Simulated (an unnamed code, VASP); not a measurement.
**One calculation of CoSi6, two programs**

Contents of INCAR:

```
PREC = Accurate ; ENCUT = 600
EDIFF = 1E-7 ; ISMEAR = 0
SIGMA = 0.1 ; LREAL = False
LASPH = True ; NELM = 150
ALGO = Normal ; ISIF = 3
LWAVE = False ; LCHARG = False
ISPIN = 2 ; MAGMOM = 3 0 0 0 0 0 0
LORBIT = 11 ; LMAXMIX = 4
GGA = PE ; IBRION = 2
NSW = 90 ; EDIFFG = -0.04
```

The input KPOINTS:

```
Automatic mesh
0
Gamma
  4 4 4
```

File POSCAR:

```
CoSi6
1.0
    4.5383851400      0.0000000000      0.0000000000
    0.0000000000      4.5383851400      0.0000000000
    0.0000000000      0.0000000000      4.5383851400
Co Si
1 6
Direct
    0.0000000000      0.0000000000      0.0000000000
    0.5000000000      0.5000000000      0.2070000000
    0.5000000000      0.5000000000      0.7930000000
    0.2070000000      0.5000000000      0.5000000000
    0.7930000000      0.5000000000      0.5000000000
    0.5000000000      0.2070000000      0.5000000000
    0.5000000000      0.7930000000      0.5000000000
```

Input for the unnamed code:

```yaml
crystal:
  lattice:
    - [4.53838514, 0.0, 0.0]
    - [0.0, 4.53838514, 0.0]
    - [0.0, 0.0, 4.53838514]
  atoms:
    - { symbol: Co, position: [0.0, 0.0, 0.0], spin: 3.0 }
    - { symbol: Si, position: [0.5, 0.5, 0.207] }
    - { symbol: Si, position: [0.5, 0.5, 0.793] }
    - { symbol: Si, position: [0.207, 0.5, 0.5] }
    - { symbol: Si, position: [0.793, 0.5, 0.5] }
    - { symbol: Si, position: [0.5, 0.207, 0.5] }
    - { symbol: Si, position: [0.5, 0.793, 0.5] }
basis:
  ecutwfc: 420
kpoints:
  mp_grid: { grid: [4, 4, 4] }
hamiltonian:
  xc: pbe
scf:
  occupations: { method: gaussian, width: 0.1 }
  lower_state_search: "off"
output:
  forces: true
  stress: true
  eigenvalues: true
  populations: true
magnetization:
  spin_polarized: true
relax:
  adjacent_minimum: "off"
  f_tol: 0.04
  max_steps: 70
  cell: { stress_tol: 0.4 }
```

Change from the starting cell: species swapped into the PrB6 type (Pm-3m, No. 221).

Alike in both runs: task relaxation of cell and atoms; functional PBE; k mesh 4 × 4 × 4; occupations gaussian, width 0.1 eV; collinear spin.

```csv
,VASP,unnamed code
version,VASP 6.6.1,unnamed code
potentials or method,"VASP PAW PBE potentials, release 64 (Co, Si), cutoff 600 eV","scalar-relativistic, plane waves, PAW"
valence electrons in the cell,33,41
```

```csv
,VASP,unnamed code,unnamed code less VASP
"gap on the k mesh at the Fermi level, each at its own relaxed structure (eV)",none,none,-
net moment per atom (μB),0.36,0.37,+0.011
size of the moment on the site where the two differ most (μB),2.29,2.62,+0.332
relaxed volume (Å³/atom),27.56,27.58,+0.023
relaxed cell length with the largest relative difference (Å),5.778,5.780,+0.0016
```

Site moments also hang on the region over which each program counts them. A gap of «none» marks a metal or a gap that the smearing closes. VASP's potentials hold 33 valence electrons a cell and the unnamed code's 41, so a difference there can come from the potentials and not from the codes.

Noted on VASP's run: the volume moved by over 15 %.

Run times:

- unnamed code: 94 s of wall time on 1 thread of an Arm Neoverse V1, started by `dft run input.yaml --threads 1 --pin off --max-ram 2048MiB --backend cpu --events-out ev --progress --plain --runs-dir out`.

Each run was timed once on a host shared with other jobs, which can slow it. The unnamed code's time covers its whole relaxation, of 13 steps. The unnamed code was a development build.
